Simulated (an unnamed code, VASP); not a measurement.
**SrMg: VASP beside the unnamed code**

INCAR

```
PREC     = Accurate       # precision mode
ENCUT    = 600            # plane-wave cutoff, eV
EDIFF    = 1E-6           # SCF threshold, eV
ISMEAR   = 1              # smearing method
SIGMA    = 0.05           # smearing width, eV
LREAL    = F              # projectors in reciprocal space
LASPH    = T              # aspherical terms in the spheres
NELM     = 120            # most SCF steps
ALGO     = Normal         # electronic algorithm
ISIF     = 2              # what is computed and relaxed
LWAVE    = F              # write WAVECAR
LCHARG   = T              # write CHGCAR
GGA      = CA             # functional
LELF     = T              # ELF
LVHAR    = T            
NBANDS   = 13             # bands
GGA_COMPAT= F
```

Contents of KPOINTS:

```
Automatic mesh
0
Gamma
  8 8 5
```

Contents of POSCAR:

```
SrMg
1.0
    4.0516740000      0.0000000000      0.0000000000
   -2.0258370000      3.5088526119      0.0000000000
    0.0000000000      0.0000000000      5.5893800000
Sr Mg
1 1
Direct
    0.0000000000      0.0000000000      0.0000000000
    0.6666666667      0.3333333333      0.5000000000
```

Input for the unnamed code:

```yaml
crystal:
  lattice:
    a: 4.051674
    b: 4.051674
    c: 5.58938
    alpha: 90.0
    beta: 90.0
    gamma: 120.0
  space_group: 187
  atoms:
    - { symbol: Sr, position: [0.0, 0.0, 0.0] }
    - { symbol: Mg, position: [0.6666666666666666, 0.3333333333333333, 0.5] }
kpoints:
  mp_grid:
    grid: [8, 8, 5]
hamiltonian:
  xc: lda
  pseudopotentials:
    kind: all_electron
    lapw: {}
scf:
  occupations:
    method: methfessel_paxton
    width: 0.05
output:
  forces: true
  stress: true
  eigenvalues: true
```

Alike in both runs: task single point; functional LDA; k mesh 8 × 8 × 5; occupations methfessel-paxton of order 1, width 0.05 eV; no spin polarisation.

|  | VASP | unnamed code |
| --- | --- | --- |
| version | VASP 6.6.1 | unnamed code |
| potentials or method | VASP PAW LDA potentials, release 64 (Sr_sv, Mg), cutoff 600 eV | all-electron (LAPW or listed datasets) |

The unnamed code gave:

| Item | Value |
| --- | --- |
| gap on the k mesh at the Fermi level (eV) | none |
| pressure (GPa) | -1.4 |
| traceless stress, the component that is largest in VASP (GPa) | -0.29 |

Problem. Estimate VASP's values.

Solution. gap on the k mesh at the Fermi level (eV): none; pressure (GPa): -1.6; traceless stress, the component that is largest in VASP (GPa): -0.37.

LDA's correlation is that of Perdew and Zunger in VASP and of Perdew and Wang (1992) in the unnamed code. A gap of «none» marks a metal or a gap that the smearing closes. The unnamed code ran all-electron here, and VASP with PAW potentials.
